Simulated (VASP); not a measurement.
# In3H (Pm-3m) in VASP: further runs

Runs on In3H. Level: PBE. Tasks: single point.

Program: VASP 6.6.1. These are calculated values, not measurements. Logs are shortened: lines on timing, memory, paths and dates and some standing lists are left out, and cuts for length are marked.

### 1 The cell of the first run

The structure is cubic, space group Pm-3m (No. 221). Conventional cell: a = 4.345 Å, b = 4.345 Å, c = 4.345 Å, α = 90.00°, β = 90.00°, γ = 90.00°. In (site symmetry 4/mmm) has 8 In at 3.07 Å and 4 H at 3.07 Å within 4.0 Å. H (site symmetry m-3m) has 12 In at 3.07 Å within 4.0 Å.

### 2 Single point, PBE

Contents of INCAR:

```
  PREC = Accurate
  ENCUT = 500
  EDIFF = 1E-6
  ISMEAR = -1
  SIGMA = 0.1
  LREAL = False
  LASPH = True
  NELM = 120
  ALGO = Normal
  ISIF = 2
  LWAVE = False
  LCHARG = False
  GGA = PE
  NBANDS = 28
  GGA_COMPAT = False
```

Contents of KPOINTS:

```
Automatic mesh
0
Gamma
  4 4 4
```

Contents of POSCAR:

```
In3H
1.0
    4.3451760000      0.0000000000      0.0000000000
    0.0000000000      4.3451760000      0.0000000000
    0.0000000000      0.0000000000      4.3451760000
In H
3 1
Direct
    0.0000000000      0.5000000000      0.5000000000
    0.5000000000      0.0000000000      0.5000000000
    0.5000000000      0.5000000000      0.0000000000
    0.0000000000      0.0000000000      0.0000000000
```

Potentials or basis: VASP PAW PBE potentials, release 64 (In_d, H).

The run is started by

```console
cat potpaw_PBE.64/In_d/POTCAR potpaw_PBE.64/H/POTCAR > POTCAR
mpirun -np 1 vasp_std > vasp.out
```

OUTCAR:

```text
PREC = Accurate
   ENCUT = 500
   EDIFF = 1E-6
   ISMEAR = -1
   LREAL = False
   LASPH = True
   NELM = 120
   ISIF = 2
   GGA = PE

 ion  position               nearest neighbor table
   1  0.000  0.500  0.500-   2 3.07   3 3.07   3 3.07   2 3.07   2 3.07   3 3.07   3 3.07   2 3.07

   2  0.500  0.000  0.500-   1 3.07   3 3.07   3 3.07   1 3.07   3 3.07   3 3.07   1 3.07   1 3.07

   3  0.500  0.500  0.000-   1 3.07   2 3.07   1 3.07   2 3.07   2 3.07   2 3.07   1 3.07   1 3.07

   4  0.000  0.000  0.000-

  LATTYP: Found a simple cubic cell.
 ALAT       =     4.3451760000

  Lattice vectors:

 A1 = (   4.3451760000,   0.0000000000,   0.0000000000)
 A2 = (   0.0000000000,   4.3451760000,   0.0000000000)
 A3 = (   0.0000000000,   0.0000000000,   4.3451760000)

Analysis of symmetry for initial positions (statically):
=====================================================================
 Subroutine PRICEL returns:
 Original cell was already a primitive cell.

 Routine SETGRP: Setting up the symmetry group for a
 simple cubic supercell.

 Subroutine GETGRP returns: Found 48 space group operations
 (whereof 48 operations were pure point group operations)
 out of a pool of 48 trial point group operations.

The static configuration has the point symmetry O_h .

Analysis of symmetry for dynamics (positions and initial velocities):
=====================================================================
 Subroutine PRICEL returns:
 Original cell was already a primitive cell.

 Routine SETGRP: Setting up the symmetry group for a
 simple cubic supercell.

 Subroutine GETGRP returns: Found 48 space group operations
 (whereof 48 operations were pure point group operations)
 out of a pool of 48 trial point group operations.

The dynamic configuration has the point symmetry O_h .

 Subroutine INISYM returns: Found 48 space group operations
 (whereof 48 operations are pure point group operations),
 and found     1 'primitive' translations

----------------------------------------------------------------------------------------

                                     Primitive cell

  volume of cell :      82.0393

  direct lattice vectors                    reciprocal lattice vectors
     4.345176000  0.000000000  0.000000000     0.230140275  0.000000000  0.000000000
     0.000000000  4.345176000  0.000000000     0.000000000  0.230140275  0.000000000
     0.000000000  0.000000000  4.345176000     0.000000000  0.000000000  0.230140275

  length of vectors
     4.345176000  4.345176000  4.345176000     0.230140275  0.230140275  0.230140275

  position of ions in fractional coordinates (direct lattice)
     0.000000000  0.500000000  0.500000000
     0.500000000  0.000000000  0.500000000
     0.500000000  0.500000000  0.000000000
     0.000000000  0.000000000  0.000000000

  ion indices of the primitive-cell ions
   primitive index   ion index
                 1           1
                 2           2
                 3           3
                 4           4

----------------------------------------------------------------------------------------

 KPOINTS: Automatic mesh

Automatic generation of k-mesh.
 Grid dimensions read from file:
 generate k-points for:    4    4    4

 Generating k-lattice:

  Cartesian coordinates                     Fractional coordinates (reciprocal lattice)
     0.057535069  0.000000000  0.000000000     0.250000000  0.000000000  0.000000000
     0.000000000  0.057535069  0.000000000     0.000000000  0.250000000  0.000000000
     0.000000000  0.000000000  0.057535069     0.000000000  0.000000000  0.250000000

  Length of vectors
     0.057535069  0.057535069  0.057535069

  Shift w.r.t. Gamma in fractional coordinates (k-lattice)
     0.000000000  0.000000000  0.000000000

 Subroutine IBZKPT returns following result:
 ===========================================

 Found     10 irreducible k-points:

 Following reciprocal coordinates:
            Coordinates               Weight
  0.000000  0.000000  0.000000      1.000000
  0.250000  0.000000  0.000000      6.000000
  0.500000  0.000000  0.000000      3.000000
  0.250000  0.250000  0.000000     12.000000
  0.500000  0.250000  0.000000     12.000000
  0.500000  0.500000  0.000000      3.000000
  0.250000  0.250000  0.250000      8.000000
  0.500000  0.250000  0.250000     12.000000
  0.500000  0.500000  0.250000      6.000000
  0.500000  0.500000  0.500000      1.000000
   k-points           NKPTS =     10   k-points in BZ     NKDIM =     10   number of bands    NBANDS=     28
   number of dos      NEDOS =    301   number of ions     NIONS =      4
   total plane-waves  NPLWV =  32768
   dimension x,y,z NGX =    32 NGY =   32 NGZ =   32
   dimension x,y,z NGXF=    64 NGYF=   64 NGZF=   64
   ions per type =               3   1
   NGX,Y,Z   is equivalent  to a cutoff of  12.24, 12.24, 12.24 a.u.
   NGXF,Y,Z  is equivalent  to a cutoff of  24.49, 24.49, 24.49 a.u.
 SYSTEM =  unknown system
   PREC   = accura    normal or accurate (medium, high low for compatibility)
   ISTART =      0    job   : 0-new  1-cont  2-samecut
   ICHARG =      2    charge: 1-file 2-atom 10-const
   ISPIN  =      1    spin polarized calculation?
   LNONCOLLINEAR =      F non collinear calculations
   LSORBIT =      F    spin-orbit coupling
   LASPH  =      T    aspherical Exc in radial PAW
   ENCUT  =  500.0 eV  36.75 Ry    6.06 a.u.   7.92  7.92  7.92*2*pi/ulx,y,z
   NELM   =    120;   NELMIN=  2; NELMDL= -5     # of ELM steps
   EDIFF  = 0.1E-05   stopping-criterion for ELM
   LREAL  =      F    real-space projection
   EDIFFG = 0.1E-04   stopping-criterion for IOM
   NSW    =      0    number of steps for IOM
   IBRION =     -1    ionic relax: 0-MD 1-quasi-New 2-CG
   NFREE  =      0    steps in history (QN), initial steepest desc. (CG)
   ISIF   =      2    stress and relaxation
   ISYM   =      2    0-nonsym 1-usesym 2-fastsym
   POTIM  = 0.5000    time-step for ionic-motion
   TEBEG  =    0.0;   TEEND  =   0.0 temperature during run
   PSTRESS=    0.0 pullay stress
   NELECT =      40.0000    total number of electrons
   NUPDOWN=      -1.0000    fix difference up-down
   EMIN   =  10.00;   EMAX   =-10.00  energy-range for DOS
   EFERMI =   0.00;   METHOD = LEGACY
   ISMEAR =    -1;   SIGMA  =   0.10  broadening in eV -4-tet -1-fermi 0-gaus
   EFERMI_NEDOS =   21; number of points for ismear=-14 and -15
   IALGO  =     38    algorithm
   IMIX   =      4    mixing-type and parameters
     AMIX     =   0.40;   BMIX     =  1.00
     AMIX_MAG =   1.60;   BMIX_MAG =  1.00
  volume/ion in A,a.u.               =      20.51       138.41
  Fermi-wavevector in a.u.,A,eV,Ry     =   1.288509  2.434929 22.589147  1.660255
  Thomas-Fermi vector in A             =   2.420458
   LORBIT       =      0    0 simple, 1 ext, 2 COOP (PROOUT), +10 PAW based schemes
   GGA     = PE    functional components
   LHFCALC =     F    Hartree Fock is set to
   AEXX    =    0.0000 exact exchange contribution
   IVDW    =     0    specifies the selected vdW correction
   LEPSILON=     F    determine dielectric tensor
   LRPA    =     F    only Hartree local field effects (RPA)
 non-spin polarized calculation
  energy-cutoff  :      500.00
  volume of cell :       82.04
 maximum number of plane-waves:      2176
 NGX is ok and might be reduce to    32

 number of electron      39.9999967 magnetization

 Free energy of the ion-electron system (eV)
  ---------------------------------------------------
  ext. energy  EPLUGINS =         0.00000000
  ---------------------------------------------------
  free energy    TOTEN  =        -9.11152209 eV

  energy without entropy =       -9.02311913  energy(sigma->0) =       -9.06732061

 E-fermi :   6.9431     XC(G=0): -10.2097

 val. band max:        6.8920495199   @ k =   0.2500   0.2500   0.0000
 cond. band min:       6.9782644858   @ k =   0.5000   0.5000   0.2500
 fundamental gap:      0.0862149659
 Fermi energy:         6.9431119346

 k-point     1 :       0.0000    0.0000    0.0000
  band No.  band energies     occupation
      1      -8.0746      2.00000
      2      -8.0590      2.00000
      3      -8.0590      2.00000
      4      -8.0590      2.00000
      5      -7.8022      2.00000
      6      -7.8022      2.00000
[... 20 lines left out ...]
     27      14.5364      0.00000
     28      14.5364      0.00000

 k-point     2 :       0.2500    0.0000    0.0000
  band No.  band energies     occupation
      1      -8.0406      2.00000
      2      -7.9804      2.00000
      3      -7.9468      2.00000
      4      -7.9468      2.00000
      5      -7.7849      2.00000
      6      -7.7252      2.00000
[... 20 lines left out ...]
     27      14.4515      0.00000
     28      14.4515      0.00000

 k-point     3 :       0.5000    0.0000    0.0000
  band No.  band energies     occupation
      1      -8.0206      2.00000
      2      -7.8519      2.00000
      3      -7.7524      2.00000
      4      -7.6950      2.00000
      5      -7.6950      2.00000
      6      -7.6202      2.00000
[... 20 lines left out ...]
     27      15.2152      0.00000
     28      15.2152      0.00000

 k-point     4 :       0.2500    0.2500    0.0000
  band No.  band energies     occupation
      1      -7.9657      2.00000
      2      -7.9484      2.00000
      3      -7.8949      2.00000
      4      -7.8505      2.00000
      5      -7.7454      2.00000
      6      -7.6629      2.00000
[... 144 lines left out ...]
     27      14.6007      0.00000
     28      16.4076      0.00000

 k-point     9 :       0.5000    0.5000    0.2500
  band No.  band energies     occupation
      1      -7.8628      2.00000
      2      -7.8628      2.00000
      3      -7.8546      2.00000
      4      -7.7625      2.00000
      5      -7.7573      2.00000
      6      -7.7573      2.00000
[... 20 lines left out ...]
     27      15.8502      0.00000
     28      17.4451      0.00000

 k-point    10 :       0.5000    0.5000    0.5000
  band No.  band energies     occupation
      1      -7.9112      2.00000
      2      -7.9112      2.00000
      3      -7.9112      2.00000
      4      -7.8203      2.00000
      5      -7.7900      2.00000
      6      -7.7900      2.00000
[... 20 lines left out ...]
     27      18.9398      0.00000
     28      18.9398      0.00000

------------------------ aborting loop because EDIFF is reached ----------------------------------------

  FORCE on cell =-STRESS in cart. coord.  units (eV):
  Direction    XX          YY          ZZ          XY          YZ          ZX
  --------------------------------------------------------------------------------------
  -------------------------------------------------------------------------------------
  Total        2.8016422      2.8016422      2.8016422      0.0000000      0.0000000      0.0000000
  in kB       54.7143360     54.7143360     54.7143360      0.0000000      0.0000000      0.0000000
  external PRESSURE =      54.7143360 kB  Pullay stress =       0.0000000 kB

 VOLUME and BASIS-vectors are now :
 -----------------------------------------------------------------------------
  energy-cutoff  :      500.00
  volume of cell :       82.04
      direct lattice vectors                 reciprocal lattice vectors
     4.345176000  0.000000000  0.000000000     0.230140275  0.000000000  0.000000000
     0.000000000  4.345176000  0.000000000     0.000000000  0.230140275  0.000000000
     0.000000000  0.000000000  4.345176000     0.000000000  0.000000000  0.230140275

 POSITION                                       TOTAL-FORCE (eV/Angst)
 -----------------------------------------------------------------------------------
      0.00000      2.17259      2.17259         0.000000      0.000000      0.000000
      2.17259      0.00000      2.17259         0.000000      0.000000      0.000000
      2.17259      2.17259      0.00000         0.000000      0.000000      0.000000
      0.00000      0.00000      0.00000         0.000000      0.000000      0.000000
 -----------------------------------------------------------------------------------
    total drift:                                0.000000     -0.000000     -0.000000

  FREE ENERGIE OF THE ION-ELECTRON SYSTEM (eV)
  ---------------------------------------------------
  free  energy   TOTEN  =        -9.1115220922 eV

  energy  without entropy=       -9.0231191296  energy(sigma->0) =       -9.06732061
```

Run time: 25 s. Hardware: 1 thread of Intel Xeon Platinum 8259CL at 2.50GHz (Skylake/Cascade Lake), shared host; peak memory 0.17 GiB.

Results:

```
Free energy            : -9.1115 eV
Pressure               : 5.5 GPa
Band gap on the k mesh : zero (bands 20 and 21 overlap by 3.68 eV)
```

Caveat: the k points lie up to 0.36 Å⁻¹ apart, too coarse for converged energies and pressures of a metal; spin-orbit coupling is left out, which moves the levels of the heavy elements.

### 3 Single point, PBE

Contents of INCAR:

```
SYSTEM = In3H
  PREC = Accurate
  ENCUT = 500
  EDIFF = 1E-6
  ISMEAR = -1
  SIGMA = 0.1
  LREAL = .False.
  LASPH = .True.
  NELM = 120
  ALGO = Normal
  ISIF = 2
  LWAVE = .False.
  LCHARG = .False.
  GGA = PE
  NBANDS = 28
  GGA_COMPAT = .False.
```

Contents of KPOINTS:

```
regular mesh
0
Gamma
  4 4 4
  0 0 0
```

POSCAR is that of step 2.

Potentials or basis: VASP PAW PBE potentials, release 64 (In_d, H).

The run is started by

```console
cat potpaw_PBE.64/In_d/POTCAR potpaw_PBE.64/H/POTCAR > POTCAR
mpirun -np 1 vasp_std > vasp.out
```

Wall time 24 s (1 thread of Intel Xeon Platinum 8259CL at 2.50GHz (Skylake/Cascade Lake), shared host); peak memory 0.17 GiB.

It converged, with:

| Quantity | Value |
| --- | --- |
| Free energy | -9.1115 eV |
| Pressure | 5.5 GPa |
| Band gap on the k mesh | zero (bands 20 and 21 overlap by 3.68 eV) |

Levels at points of the mesh, in eV from the Fermi level:
| k point | band 18 | band 19 | band 20 | band 21 | band 22 | band 23 |
| --- | --- | --- | --- | --- | --- | --- |
| (0.00, 0.00, 0.00) | -1.27 | -1.27 | -0.86 | -0.72 | -0.72 | 5.99 |
| (0.50, 0.00, 0.00) | -0.43 | 0.09 | 0.40 | 0.40 | 2.47 | 2.47 |
| (0.50, 0.50, 0.00) | -5.28 | -3.95 | 1.63 | 2.75 | 2.79 | 3.23 |
| (0.50, 0.50, 0.50) | -3.76 | -3.76 | -2.05 | -2.05 | -2.05 | -1.98 |

Caveat: the k points lie up to 0.36 Å⁻¹ apart, too coarse for converged energies and pressures of a metal; spin-orbit coupling is left out, which moves the levels of the heavy elements.

(Part 1 of 2 ends here.)

The gap in the log of VASP goes by the Fermi energy; the results here count the filled bands.